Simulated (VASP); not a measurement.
Set up this calculation in VASP 6.6.1, as the native input.

```yaml
Task: single point
Functional: PBE
Potentials_or_basis: VASP PAW PBE potentials, release 64 (Si, Mo_sv)
Cutoff: 520 eV
k_mesh: 4 × 4 × 3
Occupations: gaussian, width 0.2 eV
Spin: no spin polarisation
Dipole_correction: no
Further_INCAR_settings: ALGO = Normal; EDIFF = 1e-06; NBANDS = 46
```

The structure of SiMo5 lies in POSCAR:

```
SiMo5
1.0
    4.4173310422      0.0000000000      0.0000000000
   -2.2086655211      3.8255208995      0.0000000000
    0.0000000000      0.0000000000      5.3902538259
Si Mo
1 5
Direct
    0.0000000000      0.0000000000      0.0000000000
    0.6666666667      0.3333333333      0.8307905851
    0.3333333333      0.6666666667      0.6733228934
    0.3333333333      0.6666666667      0.1692094149
    0.6666666667      0.3333333333      0.3266771066
    0.0000000000      0.0000000000      0.5000000000
```

One way to write it, as run:

INCAR

```
SYSTEM = SiMo5
PREC = Accurate ; ENCUT = 520
EDIFF = 1E-6 ; ISMEAR = 0
SIGMA = 0.2 ; LREAL = .False.
LASPH = .True. ; NELM = 80
ALGO = Normal ; ISIF = 2
LWAVE = .False. ; LCHARG = .False.
GGA = PE ; NBANDS = 46
```

KPOINTS

```
Automatic mesh
0
Gamma
  4 4 3
  0 0 0
```

Potentials or basis: VASP PAW PBE potentials, release 64 (Si, Mo_sv).

Run with:

```bash
$ cat potpaw_PBE.64/Si/POTCAR potpaw_PBE.64/Mo_sv/POTCAR > POTCAR
$ mpirun -np 1 vasp_std > vasp.out
```

It gave:

The pressure is 0.5 GPa and the largest force is 0.034 eV/Å. The band gap on the k mesh is zero (bands 37 and 38 overlap by 0.51 eV).

Caveat: the k points lie up to 0.41 Å⁻¹ apart, too coarse for converged energies and pressures of a metal.

Run time: 24 s on 1 thread of Intel(R) Xeon(R) 6975P-C (Granite Rapids), with other jobs on the host, peak memory 0.22 GiB.
